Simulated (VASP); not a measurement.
# TiNi (Pm-3m) in VASP: notebook, part 2 of 2

VASP 6.6.1. Earlier steps stand in the parts before.

### 3 Relaxation of cell and atoms, PBEsol

This run uses another cell than the first one, of 13.64 Å³/atom, 1.041 times its volume.

INCAR reads:

```
SYSTEM = TiNi
PREC = Accurate
ENCUT = 600
EDIFF = 1E-6
ISMEAR = 1
SIGMA = 0.1
LREAL = .FALSE.
LASPH = .TRUE.
NELM = 100
ALGO = Normal
ISIF = 3
LWAVE = .FALSE.
LCHARG = .FALSE.
GGA = PS
IBRION = 2
NSW = 80
EDIFFG = -0.01
```

KPOINTS reads:

```
Automatic mesh
0
G
  16 16 16
  0 0 0
```

POSCAR reads:

```
TiNi
1.0
    3.0100000000      0.0000000000      0.0000000000
    0.0000000000      3.0100000000      0.0000000000
    0.0000000000      0.0000000000      3.0100000000
Ni Ti
1 1
Direct
    0.0000000000      0.0000000000      0.0000000000
    0.5000000000      0.5000000000      0.5000000000
```

Potentials or basis: VASP PAW PBE potentials, release 64 (Ni, Ti_sv).

The run is started by

```
$ cat potpaw_PBE.64/Ni/POTCAR potpaw_PBE.64/Ti_sv/POTCAR > POTCAR
$ mpirun -np 1 vasp_std > vasp.out
```

OUTCAR:

```text
SYSTEM = TiNi
   PREC = Accurate
   ENCUT = 600
   EDIFF = 1E-6
   ISMEAR = 1
   LREAL = .FALSE.
   LASPH = .TRUE.
   NELM = 100
   ISIF = 3
   GGA = PS
   IBRION = 2
   NSW = 80
   EDIFFG = -0.01

 ion  position               nearest neighbor table
   1  0.000  0.000  0.000-   2 2.61   2 2.61   2 2.61   2 2.61   2 2.61   2 2.61   2 2.61   2 2.61

   2  0.500  0.500  0.500-   1 2.61   1 2.61   1 2.61   1 2.61   1 2.61   1 2.61   1 2.61   1 2.61

  LATTYP: Found a simple cubic cell.
 ALAT       =     3.0100000000

  Lattice vectors:

 A1 = (   3.0100000000,   0.0000000000,   0.0000000000)
 A2 = (   0.0000000000,   3.0100000000,   0.0000000000)
 A3 = (   0.0000000000,   0.0000000000,   3.0100000000)

Analysis of symmetry for initial positions (statically):
=====================================================================
 Subroutine PRICEL returns:
 Original cell was already a primitive cell.

 Routine SETGRP: Setting up the symmetry group for a
 simple cubic supercell.

 Subroutine GETGRP returns: Found 48 space group operations
 (whereof 48 operations were pure point group operations)
 out of a pool of 48 trial point group operations.

The static configuration has the point symmetry O_h .

Analysis of symmetry for dynamics (positions and initial velocities):
=====================================================================
 Subroutine PRICEL returns:
 Original cell was already a primitive cell.

 Routine SETGRP: Setting up the symmetry group for a
 simple cubic supercell.

 Subroutine GETGRP returns: Found 48 space group operations
 (whereof 48 operations were pure point group operations)
 out of a pool of 48 trial point group operations.

The dynamic configuration has the point symmetry O_h .

 Subroutine INISYM returns: Found 48 space group operations
 (whereof 48 operations are pure point group operations),
 and found     1 'primitive' translations

----------------------------------------------------------------------------------------

                                     Primitive cell

  volume of cell :      27.2709

  direct lattice vectors                    reciprocal lattice vectors
     3.010000000  0.000000000  0.000000000     0.332225914  0.000000000  0.000000000
     0.000000000  3.010000000  0.000000000     0.000000000  0.332225914  0.000000000
     0.000000000  0.000000000  3.010000000     0.000000000  0.000000000  0.332225914

  length of vectors
     3.010000000  3.010000000  3.010000000     0.332225914  0.332225914  0.332225914

  position of ions in fractional coordinates (direct lattice)
     0.000000000  0.000000000  0.000000000
     0.500000000  0.500000000  0.500000000

  ion indices of the primitive-cell ions
   primitive index   ion index
                 1           1
                 2           2

----------------------------------------------------------------------------------------

 KPOINTS: Automatic mesh

Automatic generation of k-mesh.
 Grid dimensions read from file:
 generate k-points for:   16   16   16

 Generating k-lattice:

  Cartesian coordinates                     Fractional coordinates (reciprocal lattice)
     0.020764120  0.000000000  0.000000000     0.062500000  0.000000000  0.000000000
     0.000000000  0.020764120  0.000000000     0.000000000  0.062500000  0.000000000
     0.000000000  0.000000000  0.020764120     0.000000000  0.000000000  0.062500000

[... 45 lines left out ...]
   NGXF,Y,Z  is equivalent  to a cutoff of  26.51, 26.51, 26.51 a.u.
 SYSTEM =  TiNi
   PREC   = accura    normal or accurate (medium, high low for compatibility)
   ISTART =      0    job   : 0-new  1-cont  2-samecut
   ICHARG =      2    charge: 1-file 2-atom 10-const
   ISPIN  =      1    spin polarized calculation?
   LNONCOLLINEAR =      F non collinear calculations
   LSORBIT =      F    spin-orbit coupling
   LASPH  =      T    aspherical Exc in radial PAW
   ENCUT  =  600.0 eV  44.10 Ry    6.64 a.u.   6.01  6.01  6.01*2*pi/ulx,y,z
   NELM   =    100;   NELMIN=  2; NELMDL= -5     # of ELM steps
   EDIFF  = 0.1E-05   stopping-criterion for ELM
   LREAL  =      F    real-space projection
   EDIFFG = -.1E-01   stopping-criterion for IOM
   NSW    =     80    number of steps for IOM
   IBRION =      2    ionic relax: 0-MD 1-quasi-New 2-CG
   NFREE  =      1    steps in history (QN), initial steepest desc. (CG)
   ISIF   =      3    stress and relaxation
   ISYM   =      2    0-nonsym 1-usesym 2-fastsym
   POTIM  = 0.5000    time-step for ionic-motion
   TEBEG  =    0.0;   TEEND  =   0.0 temperature during run
   PSTRESS=    0.0 pullay stress
   NELECT =      22.0000    total number of electrons
   NUPDOWN=      -1.0000    fix difference up-down
   EMIN   =  10.00;   EMAX   =-10.00  energy-range for DOS
   EFERMI =   0.00;   METHOD = LEGACY
   ISMEAR =     1;   SIGMA  =   0.10  broadening in eV -4-tet -1-fermi 0-gaus
   EFERMI_NEDOS =   21; number of points for ismear=-14 and -15
   IALGO  =     38    algorithm
   IMIX   =      4    mixing-type and parameters
     AMIX     =   0.40;   BMIX     =  1.00
     AMIX_MAG =   1.60;   BMIX_MAG =  1.00
  volume/ion in A,a.u.               =      13.64        92.02
  Fermi-wavevector in a.u.,A,eV,Ry     =   1.523992  2.879926 31.600215  2.322550
  Thomas-Fermi vector in A             =   2.632359
   LORBIT       =      0    0 simple, 1 ext, 2 COOP (PROOUT), +10 PAW based schemes
   GGA     = PS    functional components
   LHFCALC =     F    Hartree Fock is set to
   AEXX    =    0.0000 exact exchange contribution
   IVDW    =     0    specifies the selected vdW correction
   LEPSILON=     F    determine dielectric tensor
   LRPA    =     F    only Hartree local field effects (RPA)
 conjugate gradient relaxation of ions
 non-spin polarized calculation
 Methfessel and Paxton  Order N= 1 SIGMA  =   0.10
  energy-cutoff  :      600.00
  volume of cell :       27.27
 maximum number of plane-waves:       932
   NGX = 13   NGY = 13   NGZ = 13

--------------------------------------- Ionic step        1  -------------------------------------------

 number of electron      21.9999992 magnetization

 Free energy of the ion-electron system (eV)
  ---------------------------------------------------
  ext. energy  EPLUGINS =         0.00000000
  ---------------------------------------------------
  free energy    TOTEN  =       -15.18336507 eV

  energy without entropy =      -15.18439056  energy(sigma->0) =      -15.18370690

------------------------ aborting loop because EDIFF is reached ----------------------------------------

  FORCE on cell =-STRESS in cart. coord.  units (eV):
  Direction    XX          YY          ZZ          XY          YZ          ZX
  --------------------------------------------------------------------------------------
  -------------------------------------------------------------------------------------
  Total       -1.1252017     -1.1252017     -1.1252017      0.0000000      0.0000000      0.0000000
  in kB      -66.1060902    -66.1060902    -66.1060902      0.0000000      0.0000000      0.0000000
  external PRESSURE =     -66.1060902 kB  Pullay stress =       0.0000000 kB
[... 23 lines left out ...]
--------------------------------------- Ionic step        2  -------------------------------------------

 number of electron      22.0000002 magnetization

 E-fermi :  10.2621     XC(G=0): -12.9950

 val. band max:       10.2607223349   @ k =   0.4375   0.1875   0.0625
 cond. band min:      10.2744017144   @ k =   0.3750   0.1875   0.0000
 fundamental gap:      0.0136793795
 Fermi energy:        10.2621477131

 k-point     1 :       0.0000    0.0000    0.0000
  band No.  band energies     occupation
      1     -46.5689      2.00000
      2     -22.7434      2.00000
      3     -22.7434      2.00000
      4     -22.7434      2.00000
      5       2.1592      2.00000
      6       6.0281      2.00000
      7       6.0281      2.00000
      8       8.1190      2.00000
      9       8.1190      2.00000
     10       8.1190      2.00000
     11      10.7425     -0.00000
     12      10.7425     -0.00000
     13      13.0898      0.00000
     14      13.0898      0.00000
[... 450 lines left out ...]
--------------------------------------- Ionic step        3  -------------------------------------------

 number of electron      21.9999984 magnetization

 Free energy of the ion-electron system (eV)
  ---------------------------------------------------
  ext. energy  EPLUGINS =         0.00000000
  ---------------------------------------------------
  free energy    TOTEN  =       -15.20691663 eV

  energy without entropy =      -15.20804406  energy(sigma->0) =      -15.20729244

 E-fermi :   9.7149     XC(G=0): -12.7675

 val. band max:        9.7091280180   @ k =   0.2500   0.0625   0.0000
 cond. band min:       9.7174509037   @ k =   0.3125   0.3125   0.0000
 fundamental gap:      0.0083228857
 Fermi energy:         9.7148810957

 k-point     1 :       0.0000    0.0000    0.0000
  band No.  band energies     occupation
      1     -47.1968      2.00000
      2     -23.3849      2.00000
      3     -23.3849      2.00000
      4     -23.3849      2.00000
      5       1.7960      2.00000
      6       5.7135      2.00000
      7       5.7135      2.00000
      8       7.6750      2.00000
      9       7.6750      2.00000
     10       7.6750      2.00000
     11      10.1696     -0.00000
     12      10.1696     -0.00000
     13      12.3873      0.00000
     14      12.3873      0.00000
[... 444 lines left out ...]
  FREE ENERGIE OF THE ION-ELECTRON SYSTEM (eV)
  ---------------------------------------------------
  free  energy   TOTEN  =       -15.2069166344 eV

  energy  without entropy=      -15.2080440592  energy(sigma->0) =      -15.20729244

 reached required accuracy - stopping structural energy minimisation
```

OSZICAR:

```text
N       E                     dE             d eps       ncg     rms          rms(c)
DAV:   1     0.171421077748E+03    0.17142E+03   -0.12501E+04  4998   0.212E+03
DAV:   2    -0.352577474692E+01   -0.17495E+03   -0.17244E+03  5132   0.425E+02
[... 34 lines left out ...]
DAV:   7    -0.152068760435E+02   -0.67684E-03   -0.62643E-03  5791   0.109E+00    0.237E-01
DAV:   8    -0.152069072865E+02   -0.31243E-04   -0.29223E-03  7794   0.474E-01    0.652E-02
DAV:   9    -0.152069304872E+02   -0.23201E-04   -0.88357E-05  5174   0.112E-01    0.407E-02
DAV:  10    -0.152069180315E+02    0.12456E-04   -0.39423E-05  7494   0.524E-02    0.120E-02
DAV:  11    -0.152069165156E+02    0.15159E-05   -0.45844E-06  4723   0.257E-02    0.325E-03
DAV:  12    -0.152069166344E+02   -0.11883E-06   -0.51909E-07  2629   0.846E-03
   3 F= -.15206917E+02 E0= -.15207292E+02  d E =-.235516E-01
```

Wall time 84 s (1 thread of AMD EPYC 9R45 (Zen 5), shared host); peak memory 0.19 GiB.

Results:

| Quantity | Value |
| --- | --- |
| Free energy | -15.2069 eV |
| Relaxed volume | 13.09 Å³/atom |
| Relaxed cell | a = 2.969 Å, b = 2.969 Å, c = 2.969 Å, α = 90.00°, β = 90.00°, γ = 90.00° |
| Space group after relaxing (to 0.05 Å) | Pm-3m (No. 221) |
| Energy gained by relaxing | 11.8 meV/atom |
| Ionic steps | 3 |
| Pressure after relaxing | 0.0 GPa |
| Band gap on the k mesh | zero (band 11 reaches 10.22 eV, above the bottom of band 12 at 8.43 eV) |

The path:
| step | energy change (eV) | largest force (eV/Å) | pressure (GPa) | volume (Å³) |
| --- | --- | --- | --- | --- |
| 1 | 0.0000 | 0.0000 | -6.61 | 27.27 |
| 2 | 0.0016 | 0.0000 | 7.96 | 25.11 |
| 3 | -0.0236 | 0.0000 | -0.03 | 26.18 |

Final structure:
```
CELL_PARAMETERS angstrom
2.96913 0.00000 0.00000
0.00000 2.96913 0.00000
0.00000 0.00000 2.96913
ATOMIC_POSITIONS crystal
Ni 0.00000 0.00000 0.00000
Ti 0.50000 0.50000 0.50000
```

Levels at points of the mesh, in eV from the Fermi level:
| k point | band 9 | band 10 | band 11 | band 12 | band 13 | band 14 |
| --- | --- | --- | --- | --- | --- | --- |
| (0.00, 0.00, 0.00) | -2.04 | -2.04 | 0.45 | 0.45 | 2.67 | 2.67 |
| (0.50, 0.00, 0.00) | -2.15 | -1.73 | -0.78 | -0.60 | 0.65 | 0.65 |
| (0.50, 0.50, 0.00) | -1.31 | -0.75 | 0.51 | 0.51 | 0.94 | 2.36 |
| (0.50, 0.50, 0.50) | -2.21 | -2.21 | -1.29 | -1.29 | 3.22 | 3.22 |

Caveat: the PAW data sets were made with another functional, which shifts forces and pressure a little. Spin polarisation is off, so any magnetic state and its effect on volume and gap are missing.
